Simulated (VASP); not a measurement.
Wanted: the native input for a VASP 6.6.1 run.

| Quantity | Value |
| --- | --- |
| Task | relaxation of cell and atoms |
| Functional | LDA |
| Potentials or basis | VASP PAW LDA potentials, release 64 (Os) |
| Cutoff | 600 eV |
| k mesh | 9 × 9 × 5 |
| Occupations | methfessel-paxton, width 0.05 eV |
| Spin | no spin polarisation |
| Target pressure | 20 GPa |
| Dipole correction | no |
| Further INCAR settings | ALGO = Normal; EDIFF = 1e-07; IBRION = 2; EDIFFG = -0.01; NSW = 50; ISIF = 3 |

The structure of Os lies in POSCAR:

```
Os
1.0
    2.7341000000      0.0000000000      0.0000000000
   -1.3670500000      2.3678000000      0.0000000000
    0.0000000000      0.0000000000      4.3197000000
Os
2
Direct
    0.3333333333      0.6666666667      0.2500000000
    0.6666666667      0.3333333333      0.7500000000
```

These files were run (other wordings do the same):

INCAR

```
PREC     = Accurate       # precision mode
ENCUT    = 600            # plane-wave cutoff, eV
EDIFF    = 1E-7           # SCF threshold, eV
ISMEAR   = 1              # smearing method
SIGMA    = 0.05           # smearing width, eV
LREAL    = False          # projectors in reciprocal space
LASPH    = True           # aspherical terms in the spheres
NELM     = 120            # most SCF steps
ALGO     = Normal         # electronic algorithm
ISIF     = 3              # what is computed and relaxed
LWAVE    = False          # write WAVECAR
LCHARG   = False          # write CHGCAR
GGA      = CA             # functional
IBRION   = 2              # ionic algorithm
NSW      = 50             # ionic steps
EDIFFG   = -0.01          # ionic threshold
PSTRESS  = 200.0        
GGA_COMPAT= False        
NELMIN   = 4
```

KPOINTS

```
regular mesh
0
Gamma
  9 9 5
```

Potentials or basis: VASP PAW LDA potentials, release 64 (Os).

Run with:

```sh
$ cat potpaw_LDA.64/Os/POTCAR > POTCAR
$ mpirun -np 1 vasp_std > vasp.out
```

Results of the run:

| Item | Value |
| --- | --- |
| Relaxed volume | 13.19 Å³/atom |
| Relaxed cell | a = 2.678 Å, b = 2.678 Å, c = 4.245 Å, α = 90.00°, β = 90.00°, γ = 120.00° |
| Space group after relaxing (to 0.1 Å) | P6_3/mmc (No. 194) |
| Energy change on relaxing (the run minimises the enthalpy) | +25.6 meV/atom |
| Ionic steps | 10 |
| Pressure after relaxing | 20.0 GPa |
| Band gap on the k mesh | zero (bands 8 and 9 overlap by 4.22 eV) |

Caveat: the cell is relaxed towards a set pressure, so the run minimises the enthalpy, not the energy; spin-orbit coupling is left out, which moves the levels of the heavy elements.

Wall time 2.5 min on 1 thread of Intel Xeon 8481C, with other jobs on the host, peak memory 0.15 GiB.
